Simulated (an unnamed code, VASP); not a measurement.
**Two plane-wave programs on Na3Zn2N**

```
Na Zn N
1.0
     4.54389    0.00000    0.00000
    -2.27194    3.93512    0.00000
     0.00000    0.00000    9.55076
Na Zn N
3 2 1
Cartesian
  0.0000 0.0000 4.7754
  0.0000 2.6234 0.0000
  2.2719 1.3117 0.0000
  0.0000 0.0000 7.6182
  0.0000 0.0000 1.9326
  0.0000 0.0000 0.0000
```

Alike in both runs: functional PBE; k mesh 6 × 6 × 4; occupations gaussian, width 0.1 eV; no spin polarisation.

The unnamed code relaxed the structure, and its values are those at the end. VASP's run is a single point on that final structure, the one shown.

|  | VASP | unnamed code |
| --- | --- | --- |
| version | VASP 6.6.1 | unnamed code |
| potentials or method | VASP PAW PBE potentials, release 64 (Na_pv, Zn, N) | scalar-relativistic, plane waves, PAW |
| plane-wave cutoff (eV) | 520 | 420 |
| valence electrons in the cell | 50 | 56 |

The unnamed code gave:

| Property | Result |
| --- | --- |
| gap on the k mesh at the Fermi level (eV) | none |
| pressure (GPa) | 0.2 |
| rms of the force components (eV/Å) | 0.006 |

Problem. Estimate VASP's values.

Solution. gap on the k mesh at the Fermi level (eV): none; pressure (GPa): 0.3; rms of the force components (eV/Å): 0.029.

A gap of «none» marks a metal or a gap that the smearing closes. With one functional, cell and mesh, what is left measures potentials, basis and numerics. VASP's potentials hold 50 valence electrons a cell and the unnamed code's 56, so a difference there can come from the potentials and not from the codes.

Run times:

|  | unnamed code | VASP |
| --- | --- | --- |
| wall time | 82 s | not given |
| run on | 1 thread | 1 core |
| processor | Arm Neoverse V1 | virtual AMD Turin |
| launch command | `dft run input.yaml --threads 1 --pin off --max-ram 2560MiB --backend cpu --events-out ev --progress --plain --runs-dir out` | `mpirun -np 1 vasp_std > vasp.out` |

Each run was timed once on a shared host, so it is rough. The unnamed code's time covers its whole relaxation, of 12 steps. The unnamed code was a development build.
